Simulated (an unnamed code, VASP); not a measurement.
**Two plane-wave programs on InCuO**

The input INCAR:

```
SYSTEM = InCuO
PREC = Accurate ; ENCUT = 520
EDIFF = 1E-7 ; ISMEAR = 0
SIGMA = 0.1 ; LREAL = .FALSE.
LASPH = .TRUE. ; NELM = 80
ALGO = Normal ; ISIF = 2
LWAVE = .FALSE. ; LCHARG = .FALSE.
GGA = PE ; NBANDS = 39
```

KPOINTS

```
Automatic mesh
0
G
  4 6 4
  0 0 0
```

File POSCAR:

```
InCuO
1.0
    6.2114736008      0.0000000000      0.0000000000
    0.0000000000      3.6237217456      0.0000000000
    0.0000000000      0.0000000000      4.6942893364
In Cu O
2 2 2
Direct
    0.2500000000      0.0000000000      0.0201429554
    0.7500000000      0.0000000000      0.9798570446
    0.0000000000      0.5000000000      0.5000000000
    0.5000000000      0.5000000000      0.5000000000
    0.2500000000      0.5000000000      0.7157945784
    0.7500000000      0.5000000000      0.2842054216
```

Input for the unnamed code:

```yaml
crystal:
  lattice:
    - [6.2114736008, 0.0, 0.0]
    - [0.0, 3.6237217456, 0.0]
    - [0.0, 0.0, 4.6942893364]
  atoms:
    - { symbol: In, position: [0.25, 0.0, 0.0201429554] }
    - { symbol: In, position: [0.75, 0.0, 0.9798570446] }
    - { symbol: Cu, position: [0.0, 0.5, 0.5] }
    - { symbol: Cu, position: [0.5, 0.5, 0.5] }
    - { symbol: O, position: [0.25, 0.5, 0.7157945784] }
    - { symbol: O, position: [0.75, 0.5, 0.2842054216] }
basis:
  ecutwfc: 420
kpoints:
  mp_grid: { grid: [4, 6, 4] }
hamiltonian:
  xc: pbe
scf:
  occupations: { method: gaussian, width: 0.1 }
  lower_state_search: "off"
output:
  forces: true
  stress: true
  eigenvalues: true
```

Change from the starting cell: the structure that the rattled cell fell into.

Alike in both runs: task single point; functional PBE; k mesh 4 × 6 × 4; occupations gaussian, width 0.1 eV; no spin polarisation.

```csv
,VASP,unnamed code
version,VASP 6.6.1,unnamed code
potentials or method,"VASP PAW PBE potentials, release 64 (In_d, Cu, O)","scalar-relativistic, plane waves, PAW"
plane-wave cutoff (eV),520,420
valence electrons in the cell,60,76
```

VASP gave:

```
gap on the k mesh at the Fermi level (eV)                     : none
pressure (GPa)                                                : 0.5
traceless stress, the component that is largest in VASP (GPa) : -0.49
rms of the force components (eV/Å)                            : 0.030
```

Q: What did the unnamed code give for the same quantities?

A: gap on the k mesh at the Fermi level (eV): none; pressure (GPa): 0.2; traceless stress, the component that is largest in VASP (GPa): -0.15; rms of the force components (eV/Å): 0.001.

Atom by atom the forces differ by 0.030 eV/Å (rms over components). A gap of «none» marks a metal or a gap that the smearing closes. The functional is the same, so the differences come from potentials, cutoffs and numerics. VASP's potentials hold 60 valence electrons a cell and the unnamed code's 76, so a difference there can come from the potentials and not from the codes.

How long it took:

- unnamed code: 3.6 s of wall time on 1 thread of an AMD EPYC 9R45 (Zen 5), started by `dft run input.yaml --threads 1 --pin off --max-ram 2560MiB --backend cpu --events-out ev --progress --plain --runs-dir out`.

Each time is that of a single run on a shared host, so it is rough. A run may also have computed things that aren't shown. The unnamed code was a development build. These times show the scale of the cost.
